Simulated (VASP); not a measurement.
Ca:

```
Ca
1.0
     0.00000    2.79000    2.79000
     2.79000    0.00000    2.79000
     2.79000    2.79000    0.00000
Ca
1
Direct
  0.00000 0.00000 0.00000
```

Base run:

```yaml
Program: VASP 6.6.1
Functional: r2SCAN
Potentials_or_basis: VASP PAW PBE potentials, release 64 (Ca_sv)
Cutoff: 550 eV
k_mesh: 10 × 10 × 10
Occupations: tetrahedron
Spin: no spin polarisation
```

Its results: band gap on the k mesh zero (bands 5 and 6 overlap by 0.49 eV); pressure -0.2 GPa.

Task: The run is repeated on the same cell with these changes: functional from r2SCAN to PBEsol; cutoff from 550 eV to 500 eV; occupations from tetrahedron to gaussian, width 0.05 eV. What comes out?

Result: Band gap on the k mesh zero (bands 5 and 6 overlap by 0.30 eV); pressure -1.1 GPa.

Caveats: the PAW data sets were made with another functional, which shifts forces and pressure a little; tetrahedron occupations give inexact forces and stress in metals (at least some runs).

Wall-clock times: PBEsol single point, 42 s; r2SCAN single point, 83 s. They ran on one MPI rank of Intel Xeon (Emerald Rapids). Launch command: `mpirun -np 1 vasp_std > vasp.out`. The times give a sense of scale, and aren't a controlled comparison. The hosts were shared with other jobs.
